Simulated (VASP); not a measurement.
The system is SnSe2.

```
CELL_PARAMETERS angstrom
3.81100 0.00000 0.00000
-1.90550 3.30042 0.00000
0.00000 0.00000 6.13600
ATOMIC_POSITIONS crystal
Sn 0.00000 0.00000 0.00000
Se 0.33333 0.66667 0.24900
Se 0.66667 0.33333 0.75100
```

Program: VASP 6.6.1. Alike in all runs: task single point; potentials or basis VASP PAW PBE potentials, release 64 (Sn_d, Se); no spin polarisation; cell as given; k mesh 3 × 3 × 2; smearing gaussian 0.01 eV.

Q: Order these runs on this cell by their band gap on the k mesh, lowest first.
A. level B3LYP; cutoff (eV) 400; grid for exact exchange (PRECFOCK) Normal; share of exact exchange 0.2
B. level PBE0; cutoff (eV) 400; grid for exact exchange (PRECFOCK) Normal; share of exact exchange 0.25
C. level PBE; cutoff (eV) 500

A: C (1.07 eV), A (2.30 eV), B (2.69 eV).

Caveats: all runs use coarse meshes; spin-orbit coupling is left out, which moves the levels of the heavy elements.

A k mesh can miss the band edges.

Time and hardware: 3 timed runs behind this (inputs of 3 atoms) took 13 s to 3.9 min of wall time each, on one MPI rank of Intel Xeon (Emerald Rapids) or Intel Xeon 8481C. The hosts were shared with other jobs, which can slow a run.
